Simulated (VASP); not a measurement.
# SiO2 (I-42d) in VASP: notebook, part 2 of 2

VASP 6.6.1. The steps go on from the part before.

**3. Relaxation of cell and atoms, LDA**

This run uses another cell than the first one, of 15.55 Å³/atom.

Contents of INCAR:

```
PREC = Accurate
ENCUT = 600
EDIFF = 1E-7
ISMEAR = 0
SIGMA = 0.01
LREAL = F
LASPH = T
NELM = 120
ALGO = Normal
ISIF = 3
LWAVE = F
LCHARG = F
GGA = CA
IBRION = 2
NSW = 80
EDIFFG = -0.001
GGA_COMPAT = F
NELMIN = 4
```

Contents of KPOINTS:

```
regular mesh
0
Gamma
  6 6 6
```

Contents of POSCAR:

```
SiO2
1.0
   -2.5148829811      2.5148829811      3.6880260206
    2.5148829811     -2.5148829811      3.6880260206
    2.5148829811      2.5148829811     -3.6880260206
Si O
2 4
Direct
    0.0000000000      0.0000000000      0.0000000000
    0.7500000000      0.2500000000      0.5000000000
    0.9666511996      0.6250000000      0.8416511996
    0.3750000000      0.2166511996      0.3416511996
    0.7833488004      0.1250000000      0.1583488004
    0.8750000000      0.0333488004      0.6583488004
```

Potentials or basis: VASP PAW LDA potentials, release 64 (Si, O).

Run with:

```sh
$ cat potpaw_LDA.64/Si/POTCAR potpaw_LDA.64/O/POTCAR > POTCAR
$ mpirun -np 1 vasp_std > vasp.out
```

OUTCAR:

```text
PREC = Accurate
   ENCUT = 600
   EDIFF = 1E-7
   ISMEAR = 0
   LREAL = F
   LASPH = T
   NELM = 120
   ISIF = 3
   GGA = CA
   IBRION = 2
   NSW = 80
   EDIFFG = -0.001
   NELMIN = 4

 ion  position               nearest neighbor table
   1  0.000  0.000  0.000-   4 1.63   5 1.63   6 1.63   3 1.63   2 3.12   2 3.12   2 3.12   2 3.12

   2  0.750  0.250  0.500-   3 1.63   5 1.63   6 1.63   4 1.63   1 3.12   1 3.12   1 3.12   1 3.12

   3  0.967  0.625  0.842-   2 1.63   1 1.63
   4  0.375  0.217  0.342-   1 1.63   2 1.63
   5  0.783  0.125  0.158-   1 1.63   2 1.63
   6  0.875  0.033  0.658-   1 1.63   2 1.63

  LATTYP: Found a body centered tetragonal cell.
 ALAT       =     5.0297659622
 C/A-ratio  =     1.4664801696

  Lattice vectors:

 A1 = (  -2.5148829811,   2.5148829811,   3.6880260206)
 A2 = (   2.5148829811,  -2.5148829811,   3.6880260206)
 A3 = (   2.5148829811,   2.5148829811,  -3.6880260206)

Analysis of symmetry for initial positions (statically):
=====================================================================
 Subroutine PRICEL returns:
 Original cell was already a primitive cell.

 Routine SETGRP: Setting up the symmetry group for a
 body centered tetragonal supercell.

 Subroutine GETGRP returns: Found  8 space group operations
[... 291 lines left out ...]
  free  energy   TOTEN  =       -51.9026376005 eV

  energy  without entropy=      -51.9026376005  energy(sigma->0) =      -51.90263760

[... ionic steps 4 to 15 ...]

--------------------------------------- Ionic step       16  -------------------------------------------

 number of electron      31.9999997 magnetization

------------------------ aborting loop because EDIFF is reached ----------------------------------------
[... 75 lines left out ...]
--------------------------------------- Ionic step       18  -------------------------------------------

 number of electron      31.9999997 magnetization

 Free energy of the ion-electron system (eV)
  ---------------------------------------------------
  ext. energy  EPLUGINS =         0.00000000
  ---------------------------------------------------
  free energy    TOTEN  =       -51.90577766 eV

  energy without entropy =      -51.90577766  energy(sigma->0) =      -51.90577766

 E-fermi :  -0.5509     XC(G=0):  -8.8146

 val. band max:       -0.5987152243   @ k =   0.0000   0.0000   0.0000
 cond. band min:       5.1657508319   @ k =   0.0000   0.0000   0.0000
 fundamental gap:      5.7644660562
 Fermi energy:        -0.5509415719

 k-point     1 :       0.0000    0.0000    0.0000
  band No.  band energies     occupation
      1     -19.6023      2.00000
      2     -17.4197      2.00000
      3     -17.4197      2.00000
      4     -17.3577      2.00000
      5      -9.8456      2.00000
      6      -6.1774      2.00000
[... 541 lines left out ...]
     19       9.2537      0.00000
     20       9.6096      0.00000

 [... further k-points ...]

------------------------ aborting loop because EDIFF is reached ----------------------------------------

  FORCE on cell =-STRESS in cart. coord.  units (eV):
  Direction    XX          YY          ZZ          XY          YZ          ZX
  --------------------------------------------------------------------------------------
  -------------------------------------------------------------------------------------
  Total       -0.0010965     -0.0010965     -0.0033342      0.0000000      0.0000000      0.0000000
  in kB       -0.0198840     -0.0198840     -0.0604602      0.0000000      0.0000000      0.0000000
  external PRESSURE =      -0.0334094 kB  Pullay stress =       0.0000000 kB
[... 21 lines left out ...]
  FREE ENERGIE OF THE ION-ELECTRON SYSTEM (eV)
  ---------------------------------------------------
  free  energy   TOTEN  =       -51.9057776596 eV

  energy  without entropy=      -51.9057776596  energy(sigma->0) =      -51.90577766

 reached required accuracy - stopping structural energy minimisation
```

OSZICAR:

```text
N       E                     dE             d eps       ncg     rms          rms(c)
DAV:   1     0.219696141088E+03    0.21970E+03   -0.17502E+04  1200   0.158E+03
DAV:   2    -0.424337152546E+02   -0.26213E+03   -0.25186E+03  1704   0.332E+02
DAV:   3    -0.582902521460E+02   -0.15857E+02   -0.15807E+02  1424   0.919E+01
[... 149 lines left out ...]
       N       E                     dE             d eps       ncg     rms          rms(c)
DAV:   1    -0.519057779861E+02   -0.31093E-06   -0.22846E-05  1264   0.413E-02    0.423E-03
DAV:   2    -0.519057777088E+02    0.27725E-06   -0.83376E-07  1408   0.708E-03    0.154E-03
DAV:   3    -0.519057776685E+02    0.40357E-07   -0.56446E-08   692   0.194E-03    0.642E-04
DAV:   4    -0.519057776596E+02    0.88412E-08   -0.16021E-08   604   0.124E-03
  18 F= -.51905778E+02 E0= -.51905778E+02  d E =-.561794E-06
```

It took 19 min on 1 thread of Oxide Virtual Turin-like, shared host; peak memory 0.21 GiB.

What came out:

```
Free energy                           : -51.9058 eV
Relaxed volume                        : 14.73 Å³/atom
Relaxed cell                          : a = 5.041 Å, b = 5.041 Å, c = 5.041 Å, α = 121.54°, β = 121.54°, γ = 87.35°
Space group after relaxing (to 0.1 Å) : I-42d (No. 122)
Energy gained by relaxing             : 9.5 meV/atom
Ionic steps                           : 18
Pressure after relaxing               : 0.0 GPa
Band gap on the k mesh                : 5.76 eV
```

The path:
```
step  energy change (eV)  largest force (eV/Å)  pressure (GPa)  volume (Å³)
   1              0.0000                0.3263           -5.35        93.30
   2              0.0595                0.5757            8.76        86.46
   3             -0.0541                0.0228           -0.11        90.43
   4             -0.0542                0.0303            0.00        90.37
   5             -0.0543                0.0296            0.00        90.32
   6             -0.0547                0.0276            0.00        90.17
   7             -0.0554                0.0233            0.00        89.88
   8             -0.0565                0.0115           -0.01        89.29
   9             -0.0566                0.0207           -0.11        88.12
  10             -0.0569                0.0045           -0.05        88.65
  11             -0.0571                0.0224            0.32        88.30
  12             -0.0571                0.0156            0.22        88.39
  13             -0.0572                0.0104            0.15        88.37
  14             -0.0573                0.0001           -0.02        88.34
  15             -0.0573                0.0018            0.01        88.34
  16             -0.0573                0.0021            0.01        88.34
  17             -0.0573                0.0011            0.00        88.35
  18             -0.0573                0.0007            0.00        88.35
```

Final structure:
```
Si O
1.0
    -2.46140    2.46140    3.64588
     2.46140   -2.46140    3.64588
     2.46140    2.46140   -3.64588
Si O
2 4
Direct
  0.00000 0.00000 0.00000
  0.75000 0.25000 0.50000
  0.97503 0.62500 0.85003
  0.37500 0.22503 0.35003
  0.77497 0.12500 0.14997
  0.87500 0.02497 0.64997
```

A k mesh can miss the band edges. Zero-point motion and thermal expansion aren't in these numbers.

**4. Single point, LDA, non-collinear spin, zero start, spin-orbit coupling**

Contents of INCAR:

```
SYSTEM = SiO2
ALGO     = Normal         ! electronic algorithm
EDIFF    = 1E-6           ! SCF threshold, eV
ENCUT    = 600            ! plane-wave cutoff, eV
GGA      = CA             ! functional
GGA_COMPAT= .False.      
ISIF     = 2              ! what is computed and relaxed
ISMEAR   = 0              ! smearing method
LASPH    = .True.         ! aspherical terms in the spheres
LCHARG   = .False.        ! write CHGCAR
LORBIT   = 11             ! projections on sites
LORBMOM  = .True.       
LREAL    = .False.        ! projectors in reciprocal space
LSORBIT  = .True.         ! spin-orbit coupling
LWAVE    = .False.        ! write WAVECAR
MAGMOM   = 0 0 0 0 0 0 0 0 0 0 0 0 0 0 0 0 0 0 ! initial moments
NBANDS   = 48             ! bands
NELM     = 200            ! most SCF steps
PREC     = Accurate       ! precision mode
SIGMA    = 0.01           ! smearing width, eV
```

Contents of KPOINTS:

```
k-points
0
Gamma
  6 6 6
  0 0 0
```

Contents of POSCAR:

```
SiO2
1.0
   -2.4644182068      2.4644182068      3.6415880013
    2.4644182068     -2.4644182068      3.6415880013
    2.4644182068      2.4644182068     -3.6415880013
Si O
2 4
Direct
    0.0000000000      0.0000000000      0.0000000000
    0.7500000000      0.2500000000      0.5000000000
    0.9738761264      0.6250000000      0.8488761264
    0.3750000000      0.2238761264      0.3488761264
    0.7761238736      0.1250000000      0.1511238736
    0.8750000000      0.0261238736      0.6511238736
```

Potentials or basis: VASP PAW LDA potentials, release 64 (Si, O).

Run with:

```sh
$ cat potpaw_LDA.64/Si/POTCAR potpaw_LDA.64/O/POTCAR > POTCAR
$ mpirun -np 1 vasp_ncl > vasp.out
```

OUTCAR:

```text
SYSTEM = SiO2
   EDIFF = 1E-6
   ENCUT = 600
   GGA = CA
   ISIF = 2
   ISMEAR = 0
   LASPH = .True.
   LORBIT = 11
   LREAL = .False.
   LSORBIT = .True.
   NELM = 200
   PREC = Accurate

 ion  position               nearest neighbor table
   1  0.000  0.000  0.000-   3 1.61   5 1.61   6 1.61   4 1.61   2 3.06   2 3.06   2 3.06   2 3.06

   2  0.750  0.250  0.500-   4 1.61   5 1.61   6 1.61   3 1.61   1 3.06   1 3.06   1 3.06   1 3.06

   3  0.974  0.625  0.849-   1 1.61   2 1.61
   4  0.375  0.224  0.349-   2 1.61   1 1.61
   5  0.776  0.125  0.151-   1 1.61   2 1.61
   6  0.875  0.026  0.651-   1 1.61   2 1.61

  LATTYP: Found a body centered tetragonal cell.
 ALAT       =     4.9288364136
 C/A-ratio  =     1.4776664087

  Lattice vectors:

 A1 = (  -2.4644182068,   2.4644182068,   3.6415880013)
 A2 = (   2.4644182068,  -2.4644182068,   3.6415880013)
 A3 = (   2.4644182068,   2.4644182068,  -3.6415880013)

Analysis of symmetry for initial positions (statically):
=====================================================================
 Subroutine PRICEL returns:
 Original cell was already a primitive cell.

 Routine SETGRP: Setting up the symmetry group for a
 body centered tetragonal supercell.

 Subroutine GETGRP returns: Found  8 space group operations
 (whereof  4 operations were pure point group operations)
 out of a pool of 16 trial point group operations.

The static configuration has the point symmetry S_4 .
 The point group associated with its full space group is D_2d.

Analysis of symmetry for dynamics (positions and initial velocities):
=====================================================================
 Subroutine PRICEL returns:
 Original cell was already a primitive cell.

 Routine SETGRP: Setting up the symmetry group for a
 body centered tetragonal supercell.

 Subroutine GETGRP returns: Found  8 space group operations
 (whereof  4 operations were pure point group operations)
 out of a pool of 16 trial point group operations.

The dynamic configuration has the point symmetry S_4 .
 The point group associated with its full space group is D_2d.

Analysis of structural, dynamic, and magnetic symmetry:
=====================================================================
 Subroutine PRICEL returns:
 Original cell was already a primitive cell.

 Routine SETGRP: Setting up the symmetry group for a
 body centered tetragonal supercell.

 Subroutine GETGRP returns: Found  8 space group operations
 (whereof  4 operations were pure point group operations)
 out of a pool of 16 trial point group operations.

The overall configuration has the point symmetry S_4 .
 The point group associated with its full space group is D_2d.

 Subroutine INISYM returns: Found  8 space group operations
 (whereof  4 operations are pure point group operations),
 and found     1 'primitive' translations

----------------------------------------------------------------------------------------

                                     Primitive cell

  volume of cell :      88.4667

  direct lattice vectors                    reciprocal lattice vectors
[... 1295 lines left out ...]
  external PRESSURE =       2.8727826 kB  Pullay stress =       0.0000000 kB

 VOLUME and BASIS-vectors are now :
 -----------------------------------------------------------------------------
  energy-cutoff  :      600.00
  volume of cell :       88.47
      direct lattice vectors                 reciprocal lattice vectors
    -2.464418207  2.464418207  3.641588001     0.000000000  0.202887642  0.137302737
     2.464418207 -2.464418207  3.641588001     0.202887642  0.000000000  0.137302737
     2.464418207  2.464418207 -3.641588001     0.202887642  0.202887642  0.000000000

 POSITION                                       TOTAL-FORCE (eV/Angst)
 -----------------------------------------------------------------------------------
      0.00000      0.00000      0.00000        -0.000000      0.000000     -0.000000
     -0.00000      2.46442      1.82079        -0.000000      0.000000      0.000000
      1.23221      2.95176      2.73119        -0.000000      0.022478      0.000000
      0.48734      1.23221      0.91040         0.022478      0.000000      0.000000
     -1.23221      1.97707      2.73119        -0.000000     -0.022478     -0.000000
     -0.48734      3.69663      0.91040        -0.022478      0.000000     -0.000000
 -----------------------------------------------------------------------------------
    total drift:                                0.000001      0.000001      0.000000

  FREE ENERGIE OF THE ION-ELECTRON SYSTEM (eV)
  ---------------------------------------------------
  free  energy   TOTEN  =       -51.8942838282 eV

  energy  without entropy=      -51.8942838282  energy(sigma->0) =      -51.89428383

 orbital moment (x)

 # of ion     p       tot
 --------------------------------
  1         0.000   0.000
  2        -0.000  -0.000
  3         0.000   0.000
  4         0.000   0.000
  5        -0.000  -0.000
  6        -0.000  -0.000
 --------------------------------
            0.000   0.000

 orbital moment (y)

 # of ion     p       tot
 --------------------------------
  1         0.000   0.000
  2        -0.000  -0.000
  3        -0.000  -0.000
  4         0.000   0.000
  5         0.000   0.000
  6         0.000   0.000
 --------------------------------
           -0.000  -0.000

 orbital moment (z)

 # of ion     p       tot
 --------------------------------
  1         0.000   0.000
  2        -0.000  -0.000
  3        -0.000  -0.000
  4         0.000   0.000
  5         0.000   0.000
  6        -0.000  -0.000
 --------------------------------
            0.000   0.000

 Spin-Orbit-Coupling matrix elements

 Ion:    1  E_soc:     -0.0002801
 l=   1
     0.0000000    -0.0000469    -0.0000463
    -0.0000469     0.0000000    -0.0000469
    -0.0000463    -0.0000469     0.0000000
 l=   2
     0.0000000     0.0000000     0.0000000     0.0000000     0.0000000
     0.0000000     0.0000000     0.0000000     0.0000000     0.0000000
     0.0000000     0.0000000     0.0000000     0.0000000     0.0000000
     0.0000000     0.0000000     0.0000000     0.0000000     0.0000000
     0.0000000     0.0000000     0.0000000     0.0000000     0.0000000
 l=   3
     0.0000000     0.0000000     0.0000000     0.0000000     0.0000000     0.0000000     0.0000000
     0.0000000     0.0000000     0.0000000     0.0000000     0.0000000     0.0000000     0.0000000
     0.0000000     0.0000000     0.0000000     0.0000000     0.0000000     0.0000000     0.0000000
     0.0000000     0.0000000     0.0000000     0.0000000     0.0000000     0.0000000     0.0000000
[... 89 lines left out ...]
 l=   2
     0.0000000     0.0000000     0.0000000     0.0000000     0.0000000
     0.0000000     0.0000000     0.0000000     0.0000000     0.0000000
     0.0000000     0.0000000     0.0000000     0.0000000     0.0000000
     0.0000000     0.0000000     0.0000000     0.0000000     0.0000000
     0.0000000     0.0000000     0.0000000     0.0000000     0.0000000
 l=   3
     0.0000000     0.0000000     0.0000000     0.0000000     0.0000000     0.0000000     0.0000000
     0.0000000     0.0000000     0.0000000     0.0000000     0.0000000     0.0000000     0.0000000
     0.0000000     0.0000000     0.0000000     0.0000000     0.0000000     0.0000000     0.0000000
     0.0000000     0.0000000     0.0000000     0.0000000     0.0000000     0.0000000     0.0000000
     0.0000000     0.0000000     0.0000000     0.0000000     0.0000000     0.0000000     0.0000000
     0.0000000     0.0000000     0.0000000     0.0000000     0.0000000     0.0000000     0.0000000
     0.0000000     0.0000000     0.0000000     0.0000000     0.0000000     0.0000000     0.0000000

 total charge

# of ion       s       p       d       tot
------------------------------------------
    1        0.656   1.033   0.000   1.690
    2        0.656   1.033   0.000   1.690
    3        1.537   3.694   0.000   5.230
    4        1.537   3.694   0.000   5.230
    5        1.537   3.694   0.000   5.230
    6        1.537   3.694   0.000   5.230
--------------------------------------------------
tot          7.458  16.842   0.000  24.300

 magnetization (x)

# of ion       s       p       d       tot
------------------------------------------
    1        0.000  -0.000   0.000  -0.000
    2       -0.000   0.000   0.000  -0.000
    3       -0.000   0.000   0.000   0.000
    4        0.000  -0.000   0.000  -0.000
    5        0.000  -0.000   0.000  -0.000
    6       -0.000   0.000   0.000   0.000
--------------------------------------------------
tot         -0.000   0.000   0.000  -0.000

 magnetization (y)

# of ion       s       p       d       tot
------------------------------------------
    1        0.000   0.000   0.000   0.000
    2        0.000   0.000   0.000   0.000
    3       -0.000   0.000   0.000   0.000
    4       -0.000  -0.000   0.000  -0.000
    5        0.000  -0.000   0.000  -0.000
    6        0.000   0.000   0.000   0.000
--------------------------------------------------
tot          0.000   0.000   0.000   0.000

 magnetization (z)

# of ion       s       p       d       tot
------------------------------------------
    1       -0.000  -0.000   0.000  -0.000
    2        0.000   0.000   0.000   0.000
    3       -0.000  -0.000   0.000  -0.000
    4        0.000   0.000   0.000   0.000
    5        0.000   0.000   0.000   0.000
    6       -0.000  -0.000   0.000  -0.000
--------------------------------------------------
tot         -0.000  -0.000   0.000  -0.000
```

Wall time 17 min (1 thread of Oxide Virtual Turin-like, shared host); peak memory 0.49 GiB.

Results:

```yaml
Free_energy: -51.8943 eV
Pressure: 0.3 GPa
Largest_force: 0.022 eV/Å
Net_moment: 0.00 μB per cell
Valence_electrons_inside_the_program's_atomic_spheres: Si 1.69; O 5.23
```

Forces on the atoms (eV/Å):
```
Si   0.000  0.000  0.000
Si   0.000  0.000  0.000
O    0.000  0.022  0.000
O    0.022  0.000  0.000
O    0.000 -0.022  0.000
O   -0.022  0.000  0.000
```

Moments on the atoms (μB; x, y, z):
```
Si  0.00 0.00 0.00
Si  0.00 0.00 0.00
O   0.00 0.00 0.00
O   0.00 0.00 0.00
O   0.00 0.00 0.00
O   0.00 0.00 0.00
```

**5. Overview**

```tsv
task	spin	cell	gap on the mesh (eV)	pressure (GPa)	largest force (eV/Å)
single point	off	a = 5.041 Å, angles 121.5, 121.5, 87.5°, 6 atoms, atomic positions A	5.76	0.3	0.02
relaxation of cell and atoms	off	relaxed from a = 5.124 Å, angles 121.2, 121.2, 87.9°, 6 atoms, atomic positions B	5.76	0.0	-
single point	non-collinear, zero start, SOC	a = 5.041 Å, angles 121.5, 121.5, 87.5°, 6 atoms, atomic positions A	-	0.3	0.02
```

Alike in all rows: level LDA; potentials or basis VASP PAW LDA potentials, release 64 (Si, O); k mesh 6 × 6 × 6; cutoff (eV) 600; smearing gaussian 0.01 eV.

Total energies depend on the potentials used, so only differences within one code and one set of settings carry meaning.
